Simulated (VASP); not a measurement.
A run of VASP 6.6.1 is set up as follows.

File INCAR:

```
PREC     = Accurate       # precision mode
ENCUT    = 820            # plane-wave cutoff, eV
EDIFF    = 1E-7           # SCF threshold, eV
ISMEAR   = 1              # smearing method
SIGMA    = 0.1            # smearing width, eV
LREAL    = F              # projectors in reciprocal space
LASPH    = T              # aspherical terms in the spheres
NELM     = 120            # most SCF steps
ALGO     = Normal         # electronic algorithm
ISIF     = 3              # what is computed and relaxed
LWAVE    = F              # write WAVECAR
LCHARG   = F              # write CHGCAR
GGA      = CA             # functional
IBRION   = 2              # ionic algorithm
NSW      = 50             # ionic steps
EDIFFG   = -0.01          # ionic threshold
GGA_COMPAT= F            
NELMIN   = 4
```

The input KPOINTS:

```
regular mesh
0
Gamma
  11 11 3
```

POSCAR

```
Cu
1.0
    2.5307640000      0.0000000000      0.0000000000
   -1.2653820000      2.1917060000      0.0000000000
    0.0000000000      0.0000000000      8.2618150000
Cu
4
Direct
    0.0000000000      0.0000000000      0.0000000000
    0.3333333333      0.6666666667      0.2500000000
    0.0000000000      0.0000000000      0.5000000000
    0.6666666667      0.3333333333      0.7500000000
```

Potentials or basis: VASP PAW LDA potentials, release 64 (Cu_sv_GW).

Command:

```bash
$ cat potpaw_LDA.64/Cu_sv_GW/POTCAR > POTCAR
$ mpirun -np 1 vasp_std > vasp.out
```

**Question.** Predict the space group after relaxing (to 0.1 Å).

**Answer.** P6_3/mmc (No. 194).

**Question.** Estimate the band gap on the k mesh.

**Answer.** Zero (bands 38 and 39 overlap by 4.66 eV).

**Question.** Estimate the relaxed volume.

**Answer.** 10.85 Å³/atom.

**Question.** Predict the relaxed cell.

**Answer.** a = 2.480 Å, b = 2.480 Å, c = 8.145 Å, α = 90.00°, β = 90.00°, γ = 120.00°.

The path:
| step | energy change (eV) | largest force (eV/Å) | pressure (GPa) | volume (Å³) |
| --- | --- | --- | --- | --- |
| 1 | 0.0000 | 0.0000 | -9.96 | 45.83 |
| 2 | -0.0041 | 0.0000 | 11.55 | 41.26 |
| 3 | -0.0780 | 0.0000 | -0.15 | 43.44 |
| 4 | -0.0780 | 0.0000 | 0.14 | 43.39 |
| 5 | -0.0783 | 0.0000 | 0.06 | 43.39 |

Cost: the LDA cell relaxation behind this (4 atoms in its input) took 12 min of wall time on one MPI rank of Intel Xeon Platinum 8259CL (Skylake/Cascade Lake). The host was shared with other jobs.
